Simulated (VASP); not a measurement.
# KZr4S8 in VASP: a series of runs, part 2 of 2

VASP 6.6.1. Earlier steps stand in the parts before.

### 3 Single point, PBEsol, collinear spin, zero start

INCAR reads:

```
SYSTEM = KZr4S8
PREC = Accurate
ENCUT = 520
EDIFF = 1E-6
ISMEAR = -1
SIGMA = 0.05
LREAL = .FALSE.
LASPH = .TRUE.
NELM = 150
ALGO = Normal
ISIF = 2
LWAVE = .FALSE.
LCHARG = .TRUE.
ISPIN = 2
MAGMOM = 0 0 0 0 0 0 0 0 0 0 0 0 0
LORBIT = 11
LMAXMIX = 4
GGA = PS
LELF = .TRUE.
LVHAR = .TRUE.
NBANDS = 68
```

KPOINTS reads:

```
Automatic mesh
0
G
  2 2 1
  0 0 0
```

POSCAR reads:

```
KZr4S8
1.0
    7.3600000000      0.0000000000      0.0000000000
   -3.6800000000      6.3739470000      0.0000000000
    0.0000000000      0.0000000000     13.9000000000
Zr S K
4 8 1
Direct
   -0.0015240319     -0.0001518682      0.1732785612
    0.0000321094      0.4978663927      0.1788371223
    0.5004414058     -0.0017174602      0.1788702158
    0.4979605773      0.5003328393      0.1763356835
    0.3335849877      0.1688854645      0.2825622302
    0.1657743474      0.3343049448      0.0731271223
    0.3320907009      0.6661843909      0.2850338129
    0.1673106148      0.8310367187      0.0752997842
    0.8355711121      0.1627658655      0.2842768345
    0.6660651422      0.3322071865      0.0761966906
    0.8294127727      0.6646823389      0.2825264748
    0.6639899257      0.8325472427      0.0731464029
    0.0724515737      0.9255335823      0.4454010072
```

Potentials or basis: VASP PAW PBE potentials, release 64 (Zr_sv, S, K_sv).

The run is started by

```sh
$ cat potpaw_PBE.64/Zr_sv/POTCAR potpaw_PBE.64/S/POTCAR potpaw_PBE.64/K_sv/POTCAR > POTCAR
$ mpirun -np 1 vasp_std > vasp.out
```

OUTCAR:

```text
SYSTEM = KZr4S8
   PREC = Accurate
   ENCUT = 520
   EDIFF = 1E-6
   ISMEAR = -1
   LREAL = .FALSE.
   LASPH = .TRUE.
   NELM = 150
   ISIF = 2
   ISPIN = 2
   LORBIT = 11
   GGA = PS

 ion  position               nearest neighbor table
   1  0.998  1.000  0.173-   6 2.55  12 2.55   8 2.55   9 2.59   5 2.62  11 2.62   2 3.66   3 3.66
                             4 3.68   4 3.68   3 3.70   2 3.70
   2  0.000  0.498  0.179-   6 2.56  10 2.56   8 2.57   7 2.58  11 2.59   9 2.59   4 3.66   1 3.66
                             3 3.68   3 3.68   1 3.70   4 3.70
   3  0.500  0.998  0.179-  12 2.56  10 2.56   8 2.57   7 2.58   5 2.59   9 2.59   4 3.66   1 3.66
                             2 3.68   2 3.68   1 3.70   4 3.70
   4  0.498  0.500  0.176-  10 2.56  12 2.56   6 2.56  11 2.58   5 2.58   7 2.60   2 3.66   3 3.66
                             1 3.68   1 3.68   3 3.70   2 3.70
   5  0.334  0.169  0.283-   4 2.58   3 2.59   1 2.62  13 2.93
   6  0.166  0.334  0.073-   1 2.55   4 2.56   2 2.56
   7  0.332  0.666  0.285-   3 2.58   2 2.58   4 2.60
   8  0.167  0.831  0.075-   1 2.55   2 2.57   3 2.57
   9  0.836  0.163  0.284-   1 2.59   3 2.59   2 2.59
  10  0.666  0.332  0.076-   4 2.56   2 2.56   3 2.56
  11  0.829  0.665  0.283-   4 2.58   2 2.59   1 2.62  13 2.93
  12  0.664  0.833  0.073-   1 2.55   4 2.56   3 2.56
  13  0.072  0.926  0.445-  11 2.93   5 2.93

  LATTYP: Found a hexagonal cell.
 ALAT       =     7.3600000000
 C/A-ratio  =     1.8885869565

  Lattice vectors:

 A1 = (   7.3600000000,   0.0000000000,   0.0000000000)
 A2 = (  -3.6800000000,   6.3739470000,   0.0000000000)
 A3 = (   0.0000000000,   0.0000000000,  13.9000000000)

Analysis of symmetry for initial positions (statically):
=====================================================================
 Subroutine PRICEL returns:
 Original cell was already a primitive cell.

 Routine SETGRP: Setting up the symmetry group for a
 hexagonal supercell.

 Subroutine GETGRP returns: Found  1 space group operations
 (whereof  1 operations were pure point group operations)
 out of a pool of 24 trial point group operations.

The static configuration has the point symmetry C_1 .

Analysis of symmetry for dynamics (positions and initial velocities):
=====================================================================
 Subroutine PRICEL returns:
 Original cell was already a primitive cell.

 Routine SETGRP: Setting up the symmetry group for a
 hexagonal supercell.

 Subroutine GETGRP returns: Found  1 space group operations
 (whereof  1 operations were pure point group operations)
 out of a pool of 24 trial point group operations.

The dynamic configuration has the point symmetry C_1 .

Analysis of structural, dynamic, and magnetic symmetry:
=====================================================================
 Subroutine PRICEL returns:
 Original cell was already a primitive cell.

 Routine SETGRP: Setting up the symmetry group for a
 hexagonal supercell.

 Subroutine GETGRP returns: Found  1 space group operations
 (whereof  1 operations were pure point group operations)
 out of a pool of 24 trial point group operations.

The overall configuration has the point symmetry C_1 .

 Subroutine INISYM returns: Found  1 space group operations
 (whereof  1 operations are pure point group operations),
 and found     1 'primitive' translations

----------------------------------------------------------------------------------------

[... 126 lines left out ...]
  volume of cell :      652.08
 maximum number of plane-waves:     17553
 NGX is ok and might be reduce to    56
   NGX = 27   NGY = 27   NGZ = 51

 number of electron     105.0000001 magnetization      -0.0000000

 number of electron     105.0000001 magnetization       0.0000001

 Free energy of the ion-electron system (eV)
  ---------------------------------------------------
  ext. energy  EPLUGINS =         0.00000000
  ---------------------------------------------------
  free energy    TOTEN  =       -92.65351138 eV

  energy without entropy =      -92.60511139  energy(sigma->0) =      -92.62931139

 E-fermi :   0.6101     XC(G=0):  -5.0763

 val. band max:        0.6004966998   @ k =   0.0000   0.0000   0.0000
 cond. band min:       0.8903441020   @ k =   0.5000   0.5000   0.0000
 fundamental gap:      0.2898474022
 Fermi energy:         0.6100784115

 spin component 1

 k-point     1 :       0.0000    0.0000    0.0000
  band No.  band energies     occupation
      1     -49.1416      1.00000
      2     -49.1245      1.00000
      3     -49.1170      1.00000
      4     -49.1149      1.00000
      5     -30.9869      1.00000
      6     -27.3644      1.00000
[... 257 lines left out ...]
     63       3.0051      0.00000
     64       3.0362      0.00000
 Fermi energy:         0.6100784115

 spin component 2

 k-point     1 :       0.0000    0.0000    0.0000
  band No.  band energies     occupation
      1     -49.1416      1.00000
      2     -49.1245      1.00000
      3     -49.1170      1.00000
      4     -49.1149      1.00000
      5     -30.9869      1.00000
      6     -27.3644      1.00000
[... 257 lines left out ...]
     63       3.0051      0.00000
     64       3.0362      0.00000
 [bands above 64 left out]

------------------------ aborting loop because EDIFF is reached ----------------------------------------

  FORCE on cell =-STRESS in cart. coord.  units (eV):
  Direction    XX          YY          ZZ          XY          YZ          ZX
  --------------------------------------------------------------------------------------
  -------------------------------------------------------------------------------------
  Total       -4.3359736     -3.9455452     -0.3607653      0.3396580      0.0116896     -0.0107539
  in kB      -10.6535941     -9.6943019     -0.8864093      0.8345481      0.0287216     -0.0264227
  external PRESSURE =      -7.0781018 kB  Pullay stress =       0.0000000 kB

 VOLUME and BASIS-vectors are now :
 -----------------------------------------------------------------------------
  energy-cutoff  :      520.00
  volume of cell :      652.08
      direct lattice vectors                 reciprocal lattice vectors
     7.360000000  0.000000000  0.000000000     0.135869565  0.078444330  0.000000000
    -3.680000000  6.373947000  0.000000000     0.000000000  0.156888659  0.000000000
     0.000000000  0.000000000 13.900000000     0.000000000  0.000000000  0.071942446

 POSITION                                       TOTAL-FORCE (eV/Angst)
 -----------------------------------------------------------------------------------
      3.66934      6.37298      2.40857         0.004021     -0.002716     -0.006116
     -1.83191      3.17337      2.48584         0.007183      0.002871      0.006569
      0.00957      6.36300      2.48630         0.001061     -0.007773      0.006635
      1.82377      3.18910      2.45107        -0.010815      0.006157      0.001239
      1.83369      1.07647      3.92761         0.001252      0.001607      0.006579
     -0.01014      2.13084      1.01647        -0.002112     -0.002347     -0.015066
     -0.00737      4.24622      3.96197         0.004240     -0.002354      0.010506
     -1.82681      5.29698      1.04667         0.000097     -0.000421     -0.016636
      5.55083      1.03746      3.95145         0.004085     -0.002524      0.016443
      3.67972      2.11747      1.05913        -0.001673      0.001100     -0.020768
      3.65845      4.23665      3.92712        -0.001155     -0.001893      0.007602
      1.82319      5.30661      1.01674         0.001098      0.002676     -0.015395
     -2.87272      5.89930      6.19107        -0.007284      0.005617      0.018409
 -----------------------------------------------------------------------------------
    total drift:                               -0.000047      0.000074      0.000095

  FREE ENERGIE OF THE ION-ELECTRON SYSTEM (eV)
  ---------------------------------------------------
  free  energy   TOTEN  =       -92.6535113833 eV

  energy  without entropy=      -92.6051113905  energy(sigma->0) =      -92.62931139

 total charge

# of ion       s       p       d       tot
------------------------------------------
    1        2.171   6.015   1.468   9.655
    2        2.171   6.016   1.461   9.647
    3        2.171   6.016   1.461   9.647
    4        2.170   6.016   1.468   9.653
    5        1.324   2.432   0.000   3.756
    6        1.335   2.403   0.000   3.738
    7        1.329   2.406   0.000   3.735
    8        1.334   2.404   0.000   3.738
    9        1.329   2.407   0.000   3.735
   10        1.335   2.403   0.000   3.738
   11        1.324   2.432   0.000   3.756
   12        1.335   2.403   0.000   3.738
   13        1.955   5.564   0.031   7.550
--------------------------------------------------
tot         21.283  48.916   5.888  76.087

 magnetization (x)

# of ion       s       p       d       tot
------------------------------------------
    1       -0.000   0.000   0.000  -0.000
    2        0.000   0.000   0.000   0.000
    3       -0.000   0.000  -0.000  -0.000
    4       -0.000   0.000   0.000   0.000
    5       -0.000   0.000   0.000   0.000
    6        0.000   0.000   0.000   0.000
    7        0.000   0.000   0.000   0.000
    8       -0.000   0.000   0.000   0.000
    9       -0.000   0.000   0.000   0.000
   10        0.000   0.000   0.000   0.000
   11       -0.000   0.000   0.000  -0.000
   12        0.000   0.000   0.000   0.000
   13        0.000   0.000  -0.000   0.000
--------------------------------------------------
tot         -0.000   0.000  -0.000  -0.000
```

It took 8.7 min on 1 thread of Intel Xeon 6975P-C (Granite Rapids), shared host; peak memory 1.1 GiB.

Results:

- Free energy: -92.6535 eV
- Largest force: 0.021 eV/Å
- Net moment: 0.00 μB per cell
- Valence electrons inside the program's atomic spheres: Zr 9.65; S 3.76, 3.74, 3.73 (each value once); K 7.55

Forces on the atoms (eV/Å):
```
Zr   0.004 -0.003 -0.006
Zr   0.007  0.003  0.007
Zr   0.001 -0.008  0.007
Zr  -0.011  0.006  0.001
S    0.001  0.002  0.007
S   -0.002 -0.002 -0.015
S    0.004 -0.002  0.011
S    0.000  0.000 -0.017
S    0.004 -0.003  0.016
S   -0.002  0.001 -0.021
S   -0.001 -0.002  0.008
S    0.001  0.003 -0.015
K   -0.007  0.006  0.018
```

Caveat: the k points lie up to 0.49 Å⁻¹ apart; there is no dipole correction, which matters where the two faces differ; no moment was typed at the start, so none could form; the PAW data sets were made with another functional, which shifts forces and pressure a little.

### 4 Single point, PBEsol, collinear spin, zero start

INCAR reads:

```
SYSTEM = KZr4S8
  PREC = Accurate
  ENCUT = 520
  EDIFF = 1E-7
  ISMEAR = -1
  SIGMA = 0.05
  LREAL = .FALSE.
  LASPH = .TRUE.
  NELM = 150
  ALGO = Normal
  ISIF = 2
  LWAVE = .FALSE.
  LCHARG = .FALSE.
  ISPIN = 2
  MAGMOM = 0 0 0 0 0 0 0 0 0 0 0 0 0
  LORBIT = 11
  LMAXMIX = 4
  GGA = PS
  NBANDS = 68
```

KPOINTS reads:

```
regular mesh
0
G
  2 2 1
  0 0 0
```

POSCAR reads:

```
KZr4S8
1.0
    7.3600000000      0.0000000000      0.0000000000
   -3.6800000000      6.3739470000      0.0000000000
    0.0000000000      0.0000000000     13.9000000000
Zr S K
4 8 1
Direct
   -0.0016102432     -0.0000443995      0.1734628777
   -0.0003573924      0.5032895630      0.1784153237
    0.4973756049     -0.0024330293      0.1768161871
    0.5006839978      0.5030413651      0.1786035971
    0.3333777650      0.1658041713      0.2825938849
    0.1670724145      0.3368915681      0.0751864029
    0.3317695501      0.6665035025      0.2849720863
    0.1658477793      0.8326441999      0.0731866187
    0.8296123878      0.1658524930      0.2825486331
    0.6656447405      0.3342544267      0.0761592806
    0.8353231068      0.6734193115      0.2841409353
    0.6638794894      0.8326165875      0.0732071942
    0.0745417067      1.1526377612      0.4455988489
```

The run is started by

```sh
$ cat potpaw_PBE.64/Zr_sv/POTCAR potpaw_PBE.64/S/POTCAR potpaw_PBE.64/K_sv/POTCAR > POTCAR
$ mpirun -np 1 vasp_std > vasp.out
```

It took 12 min on 1 thread of AMD EPYC 9R45 (Zen 5), shared host; peak memory 1 GiB.

The run converged. Its results:

- Free energy: -92.6532 eV
- Largest force: 0.024 eV/Å
- Net moment: 0.00 μB per cell
- Valence electrons inside the program's atomic spheres: Zr 9.65; S 3.76, 3.74, 3.73 (each value once); K 7.55

Forces on the atoms (eV/Å):
```
Zr   0.005 -0.008 -0.010
Zr   0.009 -0.009  0.018
Zr  -0.001  0.018 -0.016
Zr  -0.011 -0.001  0.010
S    0.005 -0.002  0.012
S    0.000  0.006 -0.017
S    0.000 -0.005  0.019
S   -0.004  0.002 -0.018
S   -0.010  0.001  0.009
S    0.000 -0.005 -0.020
S    0.000  0.002  0.015
S    0.004 -0.003 -0.016
K    0.003  0.002  0.014
```

Levels at points of the mesh, in eV from the Fermi level:
Spin up:
```csv
k point,band 48,band 49,band 50,band 51,band 52,band 53,band 54,band 55,band 56,band 57
"(0.00, 0.00, 0.00)",-2.11,-2.11,-2.09,-1.18,-1.17,-0.05,-0.04,-0.01,0.59,0.59
"(0.50, 0.00, 0.00)",-2.32,-2.02,-1.98,-1.76,-1.73,0.33,0.35,1.08,1.11,1.54
"(0.00, 0.50, 0.00)",-2.31,-2.07,-1.96,-1.78,-1.70,0.28,0.37,1.08,1.11,1.55
"(0.50, 0.50, 0.00)",-2.32,-2.02,-1.99,-1.76,-1.73,0.33,0.35,1.08,1.11,1.54
```
Spin down:
| k point | band 49 | band 50 | band 51 | band 52 | band 53 | band 54 | band 55 | band 56 |
| --- | --- | --- | --- | --- | --- | --- | --- | --- |
| (0.00, 0.00, 0.00) | -2.11 | -2.09 | -1.18 | -1.17 | -0.05 | -0.04 | -0.01 | 0.59 |
| (0.50, 0.00, 0.00) | -2.02 | -1.98 | -1.76 | -1.73 | 0.33 | 0.35 | 1.08 | 1.11 |
| (0.00, 0.50, 0.00) | -2.07 | -1.96 | -1.78 | -1.70 | 0.28 | 0.37 | 1.08 | 1.11 |
| (0.50, 0.50, 0.00) | -2.02 | -1.99 | -1.76 | -1.73 | 0.33 | 0.35 | 1.08 | 1.11 |

Caveat: the k points lie up to 0.49 Å⁻¹ apart; there is no dipole correction, which matters where the two faces differ; no moment was typed at the start, so none could form; the PAW data sets were made with another functional, which shifts forces and pressure a little.

### 5 Single point, PBEsol, collinear spin, zero start

INCAR reads:

```
SYSTEM = KZr4S8
ALGO = Normal
EDIFF = 1E-7
ENCUT = 520
GGA = PS
ISIF = 2
ISMEAR = -1
ISPIN = 2
LASPH = .TRUE.
LCHARG = .FALSE.
LMAXMIX = 4
LORBIT = 11
LREAL = .FALSE.
LWAVE = .FALSE.
MAGMOM = 0 0 0 0 0 0 0 0 0 0 0 0 0
NBANDS = 68
NELM = 150
PREC = Accurate
SIGMA = 0.05
```

KPOINTS reads:

```
k-points
0
G
  2 2 1
  0 0 0
```

POSCAR reads:

```
KZr4S8
1.0
    7.3600000000      0.0000000000      0.0000000000
   -3.6800000000      6.3739470000      0.0000000000
    0.0000000000      0.0000000000     13.9000000000
Zr S K
4 8 1
Direct
    0.0000321486     -0.0021335289      0.1788371223
   -0.0015239927      0.4998482102      0.1732785612
    0.4979605380      0.0003327608      0.1763356835
    0.5004413666      0.4982824614      0.1788702158
    0.3320906617      0.1661843125      0.2850338129
    0.1673106540      0.3310367971      0.0752997842
    0.3335849485      0.6688853861      0.2825622302
    0.1657743082      0.8343048664      0.0731271223
    0.8294128119      0.1646824173      0.2825264748
    0.6639899649      0.3325473211      0.0731464029
    0.8355711513      0.6627659439      0.2842768345
    0.6660651030      0.8322071081      0.0761966906
    0.0724515345      1.4255335038      0.4454010072
```

The run is started by

```sh
$ cat potpaw_PBE.64/Zr_sv/POTCAR potpaw_PBE.64/S/POTCAR potpaw_PBE.64/K_sv/POTCAR > POTCAR
$ mpirun -np 1 vasp_std > vasp.out
```

Run time: 11 min. Hardware: 1 thread of AMD EPYC 9R45 (Zen 5), shared host; peak memory 1 GiB.

Results (log left out):

- Free energy: -92.6535 eV
- Largest force: 0.021 eV/Å
- Net moment: 0.00 μB per cell
- Valence electrons inside the program's atomic spheres: Zr 9.65; S 3.73, 3.74, 3.76 (each value once); K 7.55

Forces on the atoms (eV/Å):
```
Zr   0.007  0.003  0.007
Zr   0.004 -0.003 -0.006
Zr  -0.011  0.006  0.001
Zr   0.001 -0.008  0.007
S    0.004 -0.002  0.011
S    0.000  0.000 -0.017
S    0.001  0.002  0.007
S   -0.002 -0.002 -0.015
S   -0.001 -0.002  0.008
S    0.001  0.003 -0.015
S    0.004 -0.003  0.016
S   -0.002  0.001 -0.021
K   -0.007  0.006  0.018
```

Levels at points of the mesh, in eV from the Fermi level:
Spin up:
| k point | band 48 | band 49 | band 50 | band 51 | band 52 | band 53 | band 54 | band 55 | band 56 | band 57 |
| --- | --- | --- | --- | --- | --- | --- | --- | --- | --- | --- |
| (0.00, 0.00, 0.00) | -2.11 | -2.11 | -2.09 | -1.18 | -1.17 | -0.05 | -0.04 | -0.01 | 0.59 | 0.59 |
| (0.50, 0.00, 0.00) | -2.32 | -2.02 | -1.99 | -1.76 | -1.73 | 0.33 | 0.35 | 1.08 | 1.11 | 1.54 |
| (0.00, 0.50, 0.00) | -2.32 | -2.02 | -1.99 | -1.76 | -1.73 | 0.33 | 0.35 | 1.08 | 1.11 | 1.54 |
| (0.50, 0.50, 0.00) | -2.31 | -2.07 | -1.96 | -1.78 | -1.70 | 0.28 | 0.37 | 1.09 | 1.11 | 1.55 |
Spin down:
| k point | band 48 | band 49 | band 50 | band 51 | band 52 | band 53 | band 54 | band 55 | band 56 | band 57 |
| --- | --- | --- | --- | --- | --- | --- | --- | --- | --- | --- |
| (0.00, 0.00, 0.00) | -2.11 | -2.11 | -2.09 | -1.18 | -1.17 | -0.05 | -0.04 | -0.01 | 0.59 | 0.59 |
| (0.50, 0.00, 0.00) | -2.32 | -2.02 | -1.99 | -1.76 | -1.73 | 0.33 | 0.35 | 1.08 | 1.11 | 1.54 |
| (0.00, 0.50, 0.00) | -2.32 | -2.02 | -1.99 | -1.76 | -1.73 | 0.33 | 0.35 | 1.08 | 1.11 | 1.54 |
| (0.50, 0.50, 0.00) | -2.31 | -2.07 | -1.96 | -1.78 | -1.70 | 0.28 | 0.37 | 1.09 | 1.11 | 1.55 |

Caveat: the k points lie up to 0.49 Å⁻¹ apart; there is no dipole correction, which matters where the two faces differ; no moment was typed at the start, so none could form; the PAW data sets were made with another functional, which shifts forces and pressure a little.

### 6 Summary

| spin | cell | gap on the mesh (eV) | moment (μB) | largest force (eV/Å) |
| --- | --- | --- | --- | --- |
| collinear | as given, atomic positions A | none | 0.00 | 0.02 |
| collinear, zero start | as given, atomic positions A | none | 0.00 | 0.02 |
| collinear, zero start | as given, atomic positions B | none | 0.00 | 0.02 |

Alike in all rows: task single point; level PBEsol; potentials or basis VASP PAW PBE potentials, release 64 (Zr_sv, S, K_sv); k mesh 2 × 2 × 1; cutoff (eV) 520; smearing fermi-dirac 0.05 eV.

Caveats: all runs use coarse meshes; there is no dipole correction, which matters where the two faces differ; the PAW data sets were made with another functional, which shifts forces and pressure a little; no moment was typed at the start, so none could form (at least some runs).

Total energies depend on the potentials used, so only differences within one code and one set of settings carry meaning.

The gap in the log of VASP goes by the Fermi energy; the results here count the filled bands.